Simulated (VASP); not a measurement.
Set up this calculation in VASP 6.6.1, as the native input.

```yaml
Task: single point
Functional: PBE
Dispersion: D3(BJ)
Potentials_or_basis: VASP PAW PBE potentials, release 64 (Si, O)
Cutoff: 520 eV
k_mesh: 6 × 6 × 6
Occupations: gaussian, width 0.02 eV
Spin: no spin polarisation
Dipole_correction: no
Further_INCAR_settings: ALGO = Normal; EDIFF = 1e-07; NBANDS = 25
```

The structure of SiO2 lies in POSCAR:

```
SiO2
1.0
   -2.8520423578      2.8888696450      2.3596820776
    2.8520423578     -2.8888696450      2.3596820776
    2.8520423578      2.8888696450     -2.3596820776
Si O
2 4
Direct
    0.7500000000      0.7500000000      0.0000000000
    0.2500000000      0.2500000000      0.0000000000
    0.8555672680      0.8530949004      0.7086621684
    0.3555672680      0.6469050996      0.0024723676
    0.6444327320      0.3530949004      0.9975276324
    0.1444327320      0.1469050996      0.2913378316
```

These files were run (other wordings do the same):

INCAR

```
SYSTEM = SiO2
  PREC = Accurate
  ENCUT = 520
  EDIFF = 1E-7
  ISMEAR = 0
  SIGMA = 0.02
  LREAL = .FALSE.
  LASPH = .TRUE.
  NELM = 100
  ALGO = Normal
  ISIF = 2
  LWAVE = .FALSE.
  LCHARG = .FALSE.
  GGA = PE
  IVDW = 12
  NBANDS = 25
```

KPOINTS

```
Automatic mesh
0
G
  6 6 6
  0 0 0
```

Potentials or basis: VASP PAW PBE potentials, release 64 (Si, O).

Launch:

```console
$ cat potpaw_PBE.64/Si/POTCAR potpaw_PBE.64/O/POTCAR > POTCAR
$ mpirun -np 1 vasp_std > vasp.out
```

It gave:

```
Pressure                   : 0.5 GPa
Largest force              : 0.090 eV/Å
Band gap on the k mesh     : 4.81 eV (least direct gap 5.31 eV)
Dispersion energy per atom : -0.136 eV
```

Wall time 80 s on 1 thread of Intel Xeon 8259CL, with other jobs on the host, peak memory 0.24 GiB.
